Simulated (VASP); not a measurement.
# AlGaAs2 (Pc) in VASP: settings compared

AlGaAs2 is run at these levels: PBEsol+D4, PBEsol; tasks: single point.

Everything below comes from runs of VASP 6.6.1. Logs are shortened: lines on timing, memory, paths and dates and some standing lists are left out, and cuts for length are marked.

### 1 The cell of the first run

Symmetry: Pc, No. 7, monoclinic system. The conventional cell has a = 6.941 Å, b = 4.009 Å, c = 6.943 Å, α = 90.00°, β = 109.48°, γ = 90.00°. Within 3.2 Å of Al (site symmetry 1) lie 4 As at 2.44 to 2.49 Å. Ga (site symmetry 1) has 4 As at 2.43 to 2.56 Å within 3.2 Å. As (site symmetry 1) has 3 Ga at 2.43 to 2.56 Å and 1 Al at 2.46 Å within 3.2 Å. As (site symmetry 1) has 3 Al at 2.44 to 2.49 Å and 1 Ga at 2.46 Å within 3.2 Å.

### 2 Single point, PBEsol+D4

File INCAR:

```
PREC     = Accurate       # precision mode
ENCUT    = 500            # plane-wave cutoff, eV
EDIFF    = 1E-6           # SCF threshold, eV
ISMEAR   = 0              # smearing method
SIGMA    = 0.05           # smearing width, eV
LREAL    = F              # projectors in reciprocal space
LASPH    = T              # aspherical terms in the spheres
NELM     = 120            # most SCF steps
ALGO     = Normal         # electronic algorithm
ISIF     = 2              # what is computed and relaxed
LWAVE    = F              # write WAVECAR
LCHARG   = T              # write CHGCAR
GGA      = PS             # functional
IVDW     = 13             # dispersion correction
LELF     = T              # ELF
LVHAR    = T            
NBANDS   = 36             # bands
GGA_COMPAT= F
```

File KPOINTS:

```
Automatic mesh
0
Gamma
  8 4 4
```

File POSCAR:

```
AlGaAs2
1.0
    2.0043598368     -3.4716530740      0.0000000000
    2.0043598368      1.1572176913      6.5436546948
   -6.0130795104     -3.4716530740      0.0000000000
Al Ga As
2 2 4
Direct
    0.4463247106      0.9992932608      0.4997644203
    0.0536752894      0.9992932608      0.9997644203
    0.5955916181      0.5003898080      0.0001299360
    0.9044083819      0.5003898080      0.5001299360
    0.4114129905      0.3749921267      0.6249973756
    0.0885870095      0.3749921267      0.1249973756
    0.5561089564      0.8753278045      0.1251092682
   -0.0561089564      0.8753278045      0.6251092682
```

Potentials or basis: VASP PAW PBE potentials, release 64 (Al, Ga_d, As).

The run is started by

```
cat potpaw_PBE.64/Al/POTCAR potpaw_PBE.64/Ga_d/POTCAR potpaw_PBE.64/As/POTCAR > POTCAR
mpirun -np 1 vasp_std > vasp.out
```

OUTCAR:

```text
PREC = Accurate
   ENCUT = 500
   EDIFF = 1E-6
   ISMEAR = 0
   LREAL = F
   LASPH = T
   NELM = 120
   ISIF = 2
   GGA = PS
   IVDW = 13

 ion  position               nearest neighbor table
   1  0.446  0.999  0.500-   8 2.44   8 2.46   5 2.46   7 2.49
   2  0.054  0.999  1.000-   7 2.44   7 2.46   6 2.46   8 2.49
   3  0.596  0.500  0.000-   6 2.43   7 2.46   6 2.48   5 2.56
   4  0.904  0.500  0.500-   5 2.43   8 2.46   5 2.48   6 2.56
   5  0.411  0.375  0.625-   4 2.43   1 2.46   4 2.48   3 2.56
   6  0.089  0.375  0.125-   3 2.43   2 2.46   3 2.48   4 2.56
   7  0.556  0.875  0.125-   2 2.44   3 2.46   2 2.46   1 2.49
   8  0.944  0.875  0.625-   1 2.44   4 2.46   1 2.46   2 2.49

  LATTYP: Found a simple monoclinic cell.
 ALAT       =     6.9408953245
 B/A-ratio  =     0.5775508038
 C/A-ratio  =     1.0003473361
 COS(beta)  =    -0.3334491120

  Lattice vectors:

 A1 = (   2.0043598368,   1.1572176913,   6.5436546948)
 A2 = (  -2.0043598368,   3.4716530740,   0.0000000000)
 A3 = (  -6.0130795104,  -3.4716530740,   0.0000000000)

Analysis of symmetry for initial positions (statically):
=====================================================================
 Subroutine PRICEL returns:
 Original cell was already a primitive cell.

 Routine SETGRP: Setting up the symmetry group for a
 simple monoclinic supercell.

 Subroutine GETGRP returns: Found  2 space group operations
 (whereof  1 operations were pure point group operations)
 out of a pool of  4 trial point group operations.

The static configuration has the point symmetry C_1 .
 The point group associated with its full space group is C_1h.

Analysis of symmetry for dynamics (positions and initial velocities):
=====================================================================
 Subroutine PRICEL returns:
 Original cell was already a primitive cell.

 Routine SETGRP: Setting up the symmetry group for a
 simple monoclinic supercell.

 Subroutine GETGRP returns: Found  2 space group operations
 (whereof  1 operations were pure point group operations)
 out of a pool of  4 trial point group operations.

The dynamic configuration has the point symmetry C_1 .
 The point group associated with its full space group is C_1h.

 Subroutine INISYM returns: Found  2 space group operations
 (whereof  1 operations are pure point group operations),
 and found     1 'primitive' translations

----------------------------------------------------------------------------------------

                                     Primitive cell

  volume of cell :     182.1346

  direct lattice vectors                    reciprocal lattice vectors
     2.004359837 -3.471653074  0.000000000     0.124728103 -0.216035411 -0.000000000
     2.004359837  1.157217691  6.543654695     0.000000000  0.000000000  0.152819800
    -6.013079510 -3.471653074  0.000000000    -0.124728103 -0.072011804  0.050939933

  length of vectors
     4.008719674  6.940895324  6.943306148     0.249456206  0.152819800  0.152766738

  position of ions in fractional coordinates (direct lattice)
     0.446324711  0.999293261  0.499764420
     0.053675289  0.999293261  0.999764420
     0.595591618  0.500389808  0.000129936
     0.904408382  0.500389808  0.500129936
     0.411412990  0.374992127  0.624997376
     0.088587010  0.374992127  0.124997376
     0.556108956  0.875327805  0.125109268
     0.943891044  0.875327805  0.625109268

  ion indices of the primitive-cell ions
   primitive index   ion index
                 1           1
                 2           2
                 3           3
                 4           4
                 5           5
                 6           6
                 7           7
                 8           8

----------------------------------------------------------------------------------------

 KPOINTS: Automatic mesh

Automatic generation of k-mesh.
 Grid dimensions read from file:
 generate k-points for:    8    4    4

 Generating k-lattice:

  Cartesian coordinates                     Fractional coordinates (reciprocal lattice)
     0.015591013 -0.027004426 -0.000000000     0.125000000  0.000000000 -0.000000000
     0.000000000  0.000000000  0.038204950     0.000000000  0.250000000  0.000000000
    -0.031182026 -0.018002951  0.012734983    -0.000000000 -0.000000000  0.250000000

  Length of vectors
     0.031182026  0.038204950  0.038191685

  Shift w.r.t. Gamma in fractional coordinates (k-lattice)
     0.000000000  0.000000000  0.000000000

 Subroutine IBZKPT returns following result:
 ===========================================

 Found     50 irreducible k-points:

 Following reciprocal coordinates:
            Coordinates               Weight
  0.000000  0.000000  0.000000      1.000000
  0.125000  0.000000  0.000000      2.000000
  0.250000  0.000000  0.000000      2.000000
  0.375000  0.000000  0.000000      2.000000
  0.500000  0.000000  0.000000      1.000000
  0.000000  0.250000  0.000000      2.000000
[... 16 lines left out ...]
  0.250000  0.250000  0.250000      4.000000
  0.375000  0.250000  0.250000      4.000000
 [... further k-points ...]
   k-points           NKPTS =     50   k-points in BZ     NKDIM =     50   number of bands    NBANDS=     36
   number of dos      NEDOS =    301   number of ions     NIONS =      8
   total plane-waves  NPLWV =  87480
   dimension x,y,z NGX =    30 NGY =   54 NGZ =   54
   dimension x,y,z NGXF=    60 NGYF=  108 NGZF=  108
   ions per type =               2   2   4
   NGX,Y,Z   is equivalent  to a cutoff of  12.44, 12.93, 12.93 a.u.
   NGXF,Y,Z  is equivalent  to a cutoff of  24.88, 25.87, 25.86 a.u.
 SYSTEM =  unknown system
   PREC   = accura    normal or accurate (medium, high low for compatibility)
   ISTART =      0    job   : 0-new  1-cont  2-samecut
   ICHARG =      2    charge: 1-file 2-atom 10-const
   ISPIN  =      1    spin polarized calculation?
   LNONCOLLINEAR =      F non collinear calculations
   LSORBIT =      F    spin-orbit coupling
   LASPH  =      T    aspherical Exc in radial PAW
   ENCUT  =  500.0 eV  36.75 Ry    6.06 a.u.   7.31 12.65 12.66*2*pi/ulx,y,z
   NELM   =    120;   NELMIN=  2; NELMDL= -5     # of ELM steps
   EDIFF  = 0.1E-05   stopping-criterion for ELM
   LREAL  =      F    real-space projection
   EDIFFG = 0.1E-04   stopping-criterion for IOM
   NSW    =      0    number of steps for IOM
   IBRION =     -1    ionic relax: 0-MD 1-quasi-New 2-CG
   NFREE  =      0    steps in history (QN), initial steepest desc. (CG)
   ISIF   =      2    stress and relaxation
   ISYM   =      2    0-nonsym 1-usesym 2-fastsym
   POTIM  = 0.5000    time-step for ionic-motion
   TEBEG  =    0.0;   TEEND  =   0.0 temperature during run
   PSTRESS=    0.0 pullay stress
   NELECT =      52.0000    total number of electrons
   NUPDOWN=      -1.0000    fix difference up-down
   EMIN   =  10.00;   EMAX   =-10.00  energy-range for DOS
   EFERMI =   0.00;   METHOD = LEGACY
   ISMEAR =     0;   SIGMA  =   0.05  broadening in eV -4-tet -1-fermi 0-gaus
   EFERMI_NEDOS =   21; number of points for ismear=-14 and -15
   IALGO  =     38    algorithm
   IMIX   =      4    mixing-type and parameters
     AMIX     =   0.40;   BMIX     =  1.00
     AMIX_MAG =   1.60;   BMIX_MAG =  1.00
  volume/ion in A,a.u.               =      22.77       153.64
  Fermi-wavevector in a.u.,A,eV,Ry     =   1.077983  2.037092 15.810607  1.162047
  Thomas-Fermi vector in A             =   2.213909
   LORBIT       =      0    0 simple, 1 ext, 2 COOP (PROOUT), +10 PAW based schemes
   GGA     = PS    functional components
   LHFCALC =     F    Hartree Fock is set to
   AEXX    =    0.0000 exact exchange contribution
   IVDW    =    13    specifies the selected vdW correction
   LEPSILON=     F    determine dielectric tensor
   LRPA    =     F    only Hartree local field effects (RPA)
 non-spin polarized calculation
 Gauss-broadening in eV      SIGMA  =   0.05
  energy-cutoff  :      500.00
  volume of cell :      182.13
 maximum number of plane-waves:      4666
 NGX is ok and might be reduce to    30
   NGX = 15   NGY = 25   NGZ = 25

 number of electron      51.9999996 magnetization

 Free energy of the ion-electron system (eV)
  ---------------------------------------------------
  ext. energy  EPLUGINS =         0.00000000
  ---------------------------------------------------
  free energy    TOTEN  =       -37.89839469 eV

  energy without entropy =      -37.89839469  energy(sigma->0) =      -37.89839469

 E-fermi :   4.2049     XC(G=0):  -9.4910

 val. band max:        4.0129843729   @ k =   0.0000   0.0000   0.0000
 cond. band min:       4.3966870997   @ k =   0.0000   0.0000   0.0000
 fundamental gap:      0.3837027269
 Fermi energy:         4.2048774161

 k-point     1 :       0.0000    0.0000    0.0000
  band No.  band energies     occupation
      1     -10.8721      2.00000
      2     -10.8646      2.00000
      3     -10.8270      2.00000
      4     -10.8185      2.00000
      5     -10.8100      2.00000
      6     -10.7980      2.00000
[... 28 lines left out ...]
     35       8.2413      0.00000
     36       8.3379      0.00000

 k-point     2 :       0.1250    0.0000    0.0000
  band No.  band energies     occupation
      1     -10.8764      2.00000
      2     -10.8624      2.00000
      3     -10.8287      2.00000
      4     -10.8180      2.00000
      5     -10.8104      2.00000
      6     -10.7942      2.00000
[... 28 lines left out ...]
     35       8.2300      0.00000
     36       8.3158      0.00000
[... 817 lines left out ...]
     35       9.3682      0.00000
     36       9.5029      0.00000

 k-point    24 :       0.3750    0.2500    0.2500
  band No.  band energies     occupation
      1     -10.8990      2.00000
      2     -10.8735      2.00000
      3     -10.8300      2.00000
      4     -10.8164      2.00000
      5     -10.7947      2.00000
      6     -10.7796      2.00000
[... 28 lines left out ...]
     35       9.6576      0.00000
     36       9.9319      0.00000

 [... further k-points ...]

------------------------ aborting loop because EDIFF is reached ----------------------------------------

  DFT-D4 for vdW energy calculation

  Edisp (eV):   -1.71762

  FORCE on cell =-STRESS in cart. coord.  units (eV):
  Direction    XX          YY          ZZ          XY          YZ          ZX
  --------------------------------------------------------------------------------------
  -------------------------------------------------------------------------------------
  Total      -2.89963    -2.48669    -1.72344    -0.35762     0.50992     0.88321
  in kB     -25.50704   -21.87455   -15.16055    -3.14583     4.48561     7.76931
  external pressure =      -20.85 kB  Pullay stress =        0.00 kB

 VOLUME and BASIS-vectors are now :
 -----------------------------------------------------------------------------
  energy-cutoff  :      500.00
  volume of cell :      182.13
      direct lattice vectors                 reciprocal lattice vectors
     2.004359837 -3.471653074  0.000000000     0.124728103 -0.216035411 -0.000000000
     2.004359837  1.157217691  6.543654695     0.000000000  0.000000000  0.152819800
    -6.013079510 -3.471653074  0.000000000    -0.124728103 -0.072011804  0.050939933

 POSITION                                       TOTAL-FORCE (eV/Angst)
 -----------------------------------------------------------------------------------
     -0.10758     -2.12809      6.53903         0.213496      0.024679     -0.037825
     -3.90114     -2.50078      6.53903         0.128121      0.172553     -0.037825
      2.19596     -1.48908      3.27438         0.118972      0.578048     -0.045053
     -0.19160     -4.29701      3.27438         0.560090     -0.185991     -0.045053
     -2.18192     -3.16411      2.45382        -0.127981     -0.616972      0.053765
      0.17756     -0.30754      2.45382        -0.598304      0.197651      0.053765
      2.11682     -1.35201      5.72784        -0.282144      0.148752      0.029113
     -0.11246     -4.43408      5.72784        -0.012249     -0.318720      0.029113
 -----------------------------------------------------------------------------------
    total drift:                                0.000527      0.000304      0.000222

  FREE ENERGIE OF THE ION-ELECTRON SYSTEM (eV)
  ---------------------------------------------------
  free  energy   TOTEN  =       -39.6160123603 eV

  energy  without entropy=      -39.6160123601  energy(sigma->0) =      -39.61601236
```

Wall time 5.2 min (1 thread of Oxide Virtual Turin-like, shared host); peak memory 0.42 GiB.

What came out:

```yaml
Free_energy: -39.6160 eV
Pressure: -2.1 GPa
Largest_force: 0.632 eV/Å
Band_gap_on_the_k_mesh: 0.38 eV
Dispersion_energy_per_atom: -0.215 eV
```

Forces in eV/Å, atoms in the order of the input:
```
Al   0.213  0.025 -0.038
Al   0.128  0.173 -0.038
Ga   0.119  0.578 -0.045
Ga   0.560 -0.186 -0.045
As  -0.128 -0.617  0.054
As  -0.598  0.198  0.054
As  -0.282  0.149  0.029
As  -0.012 -0.319  0.029
```

Stress tensor (GPa, compression positive):
```
-2.55 -0.31  0.78
-0.31 -2.19  0.45
 0.78  0.45 -1.52
```

Caveat: semilocal functionals underestimate gaps, and a narrow one can read as zero; the PAW data sets were made with another functional, which shifts forces and pressure a little.

### 3 Single point, PBEsol

File INCAR:

```
PREC = Accurate
ENCUT = 500
EDIFF = 1E-6
ISMEAR = -5
SIGMA = 0.05
LREAL = F
LASPH = T
NELM = 120
ALGO = Normal
ISIF = 2
LWAVE = F
LCHARG = F
GGA = PS
NBANDS = 36
GGA_COMPAT = F
```

KPOINTS is that of step 2.

File POSCAR:

```
AlGaAs2
1.0
    2.0043598368     -3.4716530740      0.0000000000
    2.0043598368      1.1572176913      6.5436546948
   -6.0130795104     -3.4716530740      0.0000000000
Al Ga As
2 2 4
Direct
    0.4820988988      0.9992932608      0.4997644203
    0.0179011012      0.9992932608      0.9997644203
    0.5318805031      0.5003898080      0.0001299360
    0.9681194969      0.5003898080      0.5001299360
    0.4704555850      0.3749921267      0.6249973756
    0.0295444150      0.3749921267      0.1249973756
    0.5187127469      0.8753278045      0.1251092682
   -0.0187127469      0.8753278045      0.6251092682
```

Potentials or basis: VASP PAW PBE potentials, release 64 (Al, Ga_d, As).

The run is started by

```
cat potpaw_PBE.64/Al/POTCAR potpaw_PBE.64/Ga_d/POTCAR potpaw_PBE.64/As/POTCAR > POTCAR
mpirun -np 1 vasp_std > vasp.out
```

Run time: 4.8 min. Hardware: 1 thread of Oxide Virtual Turin-like, shared host; peak memory 0.42 GiB.

It converged, with:

| Item | Value |
| --- | --- |
| Free energy | -38.2440 eV |
| Pressure | 0.1 GPa |
| Largest force | 0.144 eV/Å |
| Band gap on the k mesh | 0.77 eV |

Forces in eV/Å, atoms in the order of the input:
```
Al   0.035 -0.010 -0.006
Al   0.009  0.036 -0.006
Ga  -0.010  0.142 -0.005
Ga   0.118 -0.080 -0.005
As   0.007 -0.143  0.014
As  -0.121  0.077  0.014
As  -0.058  0.058 -0.003
As   0.021 -0.079 -0.003
```

Stress tensor (GPa, compression positive):
```
-0.02 -0.08  0.10
-0.08  0.07  0.06
 0.10  0.06  0.16
```

Levels at points of the mesh, in eV from the valence-band top:
```tsv
k point	band 22	band 23	band 24	band 25	band 26	band 27	band 28	band 29	band 30	band 31
(0.00, 0.00, 0.00)	-1.00	-0.99	-0.07	-0.06	0.00	0.77	1.19	1.36	1.82	2.10
(0.50, 0.00, 0.00)	-3.18	-3.09	-3.08	-1.07	-1.06	2.87	2.93	4.31	4.35	4.95
(0.00, 0.50, 0.00)	-1.79	-0.77	-0.73	-0.53	-0.44	1.52	2.19	2.26	2.36	4.48
(0.50, 0.50, 0.00)	-2.86	-1.89	-1.87	-1.83	-1.83	1.95	2.06	2.46	2.52	4.32
(0.00, 0.00, 0.50)	-1.86	-0.67	-0.67	-0.55	-0.55	1.76	1.76	2.37	2.37	4.47
(0.50, 0.00, 0.50)	-2.93	-1.90	-1.90	-1.80	-1.80	2.15	2.15	2.31	2.31	4.76
(0.00, 0.50, 0.50)	-1.57	-1.54	-1.54	-1.08	-1.08	2.14	2.14	2.93	2.93	3.38
(0.50, 0.50, 0.50)	-2.44	-1.03	-1.03	-1.00	-1.00	1.14	1.14	1.37	1.37	2.08
```

Caveat: semilocal functionals underestimate gaps, and a narrow one can read as zero; the PAW data sets were made with another functional, which shifts forces and pressure a little. A k mesh can miss the band edges.
